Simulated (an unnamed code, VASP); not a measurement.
# One calculation of Zr2H3, two programs

INCAR

```
SYSTEM = Zr2H3
ALGO     = Normal         ! electronic algorithm
EDIFF    = 1E-6           ! SCF threshold, eV
ENCUT    = 520            ! plane-wave cutoff, eV
GGA      = PE             ! functional
ISIF     = 2              ! what is computed and relaxed
ISMEAR   = 0              ! smearing method
LASPH    = .True.         ! aspherical terms in the spheres
LCHARG   = .True.         ! write CHGCAR
LELF     = .True.         ! ELF
LREAL    = .False.        ! projectors in reciprocal space
LVHAR    = .True.       
LWAVE    = .False.        ! write WAVECAR
NBANDS   = 38             ! bands
NELM     = 100            ! most SCF steps
PREC     = Accurate       ! precision mode
SIGMA    = 0.2            ! smearing width, eV
```

KPOINTS

```
k-points
0
Gamma
  8 8 8
  0 0 0
```

File POSCAR:

```
Zr2H3
1.0
   -1.6600279102      2.8752526824     -0.0000000042
   -3.3200558203      0.0000000000      0.0000000000
   -1.6600279102      0.9584175775     11.4231901986
Zr H
4 6
Direct
    0.6302010000      0.6302010000      0.1093970000
    0.4573120000      0.4573120000      0.6280640000
    0.8762820000      0.8762820000      0.3711540000
    0.0379940000      0.0379940000      0.8860180000
    0.5672880000      0.5672880000      0.2981360000
    0.1022910000      0.1022910000      0.6931270000
    0.1907400000      0.1907400000      0.4277800000
    0.8144800000      0.8144800000      0.5565600000
    0.9380070000      0.9380070000      0.1859790000
    0.3966340000      0.3966340000      0.8100980000
```

Input for the unnamed code:

```yaml
crystal:
  lattice:
    - [-1.6600279102, 2.8752526824, -4.2e-09]
    - [-3.3200558203, 0.0, 0.0]
    - [-1.6600279102, 0.9584175775, 11.4231901986]
  atoms:
    - { symbol: Zr, position: [0.630201, 0.630201, 0.109397] }
    - { symbol: Zr, position: [0.457312, 0.457312, 0.628064] }
    - { symbol: Zr, position: [0.876282, 0.876282, 0.371154] }
    - { symbol: Zr, position: [0.037994, 0.037994, 0.886018] }
    - { symbol: H, position: [0.567288, 0.567288, 0.298136] }
    - { symbol: H, position: [0.102291, 0.102291, 0.693127] }
    - { symbol: H, position: [0.19074, 0.19074, 0.42778] }
    - { symbol: H, position: [0.81448, 0.81448, 0.55656] }
    - { symbol: H, position: [0.938007, 0.938007, 0.185979] }
    - { symbol: H, position: [0.396634, 0.396634, 0.810098] }
basis:
  ecutwfc: 420
kpoints:
  mp_grid: { grid: [8, 8, 8] }
hamiltonian:
  xc: pbe
scf:
  occupations: { method: gaussian, width: 0.2 }
  lower_state_search: "off"
output:
  forces: true
  stress: true
  eigenvalues: true
```

Alike in both runs: task single point; functional PBE; k mesh 8 × 8 × 8; occupations gaussian, width 0.2 eV; no spin polarisation.

```csv
,VASP,unnamed code
version,VASP 6.6.1,unnamed code
potentials or method,"VASP PAW PBE potentials, release 64 (Zr_sv, H)","scalar-relativistic, plane waves, PAW"
plane-wave cutoff (eV),520,420
valence electrons in the cell,54,54
```

VASP gave:

```
gap on the k mesh at the Fermi level (eV)                     : none
pressure (GPa)                                                : 0.0
traceless stress, the component that is largest in VASP (GPa) : 0.25
rms of the force components (eV/Å)                            : 0.009
```

Which values does the unnamed code return?

gap on the k mesh at the Fermi level (eV): none; pressure (GPa): 0.1; traceless stress, the component that is largest in VASP (GPa): 0.26; rms of the force components (eV/Å): 0.010.

Atom by atom the forces differ by 0.002 eV/Å (rms over components). A gap of «none» marks a metal or a gap that the smearing closes.

Cost of the runs:

|  | unnamed code | VASP |
| --- | --- | --- |
| wall time | 3.9 s | not given |
| run on | 4 threads | 1 core |
| processor | Arm Neoverse V2 | Intel Xeon 8259CL |
| launch command | `dft run input.yaml --threads 4 --pin off --max-ram 8192MiB --backend cpu --events-out ev --progress --plain --runs-dir out` | `mpirun -np 1 vasp_std > vasp.out` |

Each run was timed once on a host shared with other jobs, which can slow it. A time includes anything else that the run computed. The unnamed code was a development build. These times show the scale of the cost.
